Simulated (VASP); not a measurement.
Runs of VASP 6.6.1 on TiO. The structure is that of space group P-6m2 (No. 187), or close to it. The cells are those of the table. 

```tsv
cell	gap on the mesh (eV)	pressure (GPa)
a = 2.649, b = 2.649, c = 3.129 Å, angles 90.0, 90.0, 120.0°, 2 atoms	-	-3.1
a = 2.835, b = 2.835, c = 2.905 Å, angles 90.0, 90.0, 120.0°, 2 atoms	none	-15.6
a = 2.882, b = 2.882, c = 2.682 Å, angles 90.0, 90.0, 120.0°, 2 atoms	none	-3.2
a = 2.742, b = 2.742, c = 3.129 Å, angles 90.0, 90.0, 120.0°, 2 atoms	none	-17.2
a = 2.928, b = 2.928, c = 2.905 Å, angles 90.0, 90.0, 120.0°, 2 atoms	none	(c)
a = 2.742, b = 2.742, c = 2.905 Å, angles 90.0, 90.0, 120.0°, 2 atoms	none	-1.6
a = 2.789, b = 2.789, c = 2.794 Å, angles 90.0, 90.0, 120.0°, 2 atoms	none	(b)
a = 2.789, b = 2.789, c = 3.129 Å, angles 90.0, 90.0, 120.0°, 2 atoms	-	(a)
```

Alike in all rows: task single point; level PBEsol; potentials or basis VASP PAW PBE potentials, release 64 (Ti_sv, O); no spin polarisation; k mesh 18 × 18 × 16; cutoff (eV) 520; smearing gaussian 0.15 eV.

Question: Estimate the missing entries.

Answer: (a) -22.6; (b) 0.8; (c) -25.5.

Caveats: the PAW data sets were made with another functional, which shifts forces and pressure a little; semilocal functionals often make such compounds metallic where correlation or magnetic order opens a gap, which also shifts bond lengths.

A gap of «none» marks levels without a gap at the run's occupations.

Time and hardware: 8 timed runs behind this (PBEsol single point; inputs of 2 atoms) needed 38 s to 4.1 min of wall time each (median 2 min), on one MPI rank of AMD EPYC 7R13 or Intel Xeon 6975P-C (Granite Rapids). Launch command: `mpirun -np 1 vasp_std > vasp.out`. The hosts were shared with other jobs.
